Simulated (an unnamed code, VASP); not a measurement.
ScBiO3 in VASP and in the unnamed code

```
CELL_PARAMETERS angstrom
2.85654 1.64923 4.76892
-2.85654 1.64923 4.76892
0.00000 -3.29845 4.76892
ATOMIC_POSITIONS crystal
Sc 0.21699 0.21699 0.21699
Sc 0.71699 0.71699 0.71699
Bi 0.97498 0.97498 0.97498
Bi 0.47498 0.47498 0.47498
O 0.45610 0.88106 0.04930
O 0.38106 0.95610 0.54930
O 0.95610 0.54930 0.38106
O 0.88106 0.04930 0.45610
O 0.04930 0.45610 0.88106
O 0.54930 0.38106 0.95610
```

Change from the starting cell: polar distortion scaled by 0.25.

Alike in both runs: task single point; functional LDA; k mesh 6 × 6 × 6; no spin polarisation.

|  | VASP | unnamed code |
| --- | --- | --- |
| version | VASP 6.6.1 | unnamed code |
| potentials or method | VASP PAW LDA potentials, release 64 (Sc_sv, Bi_d, O), cutoff 600 eV | scalar-relativistic, plane waves, PAW |
| occupations | gaussian, width 0.01 eV | fixed |
| valence electrons in the cell | 88 | 88 |

The unnamed code gave:

| Quantity | Value |
| --- | --- |
| gap on the k mesh at the Fermi level (eV) | 2.14 |
| least direct gap on the mesh (eV) | 2.22 |
| pressure (GPa) | -10.2 |
| traceless stress, the component that is largest in VASP (GPa) | -1.75 |
| rms of the force components (eV/Å) | 0.321 |

Problem. Estimate VASP's values.

Solution. gap on the k mesh at the Fermi level (eV): 2.12; least direct gap on the mesh (eV): 2.20; pressure (GPa): -9.5; traceless stress, the component that is largest in VASP (GPa): -1.92; rms of the force components (eV/Å): 0.324.

The unnamed code warns that its potentials were made for another functional, while VASP's fit it. LDA's correlation is that of Perdew and Zunger in VASP and of Perdew and Wang (1992) in the unnamed code. Atom by atom the forces differ by 0.005 eV/Å (rms over components).

Spin-orbit coupling is off throughout.

Time and hardware:

|  | VASP | unnamed code |
| --- | --- | --- |
| wall time | not given | 11 s |
| run on | 1 core | 8 threads |
| processor | Intel Xeon 8259CL | Intel Xeon Platinum 8124M (Skylake/Cascade Lake) |
| launch command | `mpirun -np 1 vasp_std > vasp.out` | `dft run input.yaml --threads 8 --pin off --max-ram 22528MiB --backend cpu --events-out ev --progress --plain --runs-dir out` |

Each time is that of a single run on a host shared with other jobs, which can slow it. A run may also have computed things that aren't shown. The unnamed code was a development build. These times show the scale of the cost.
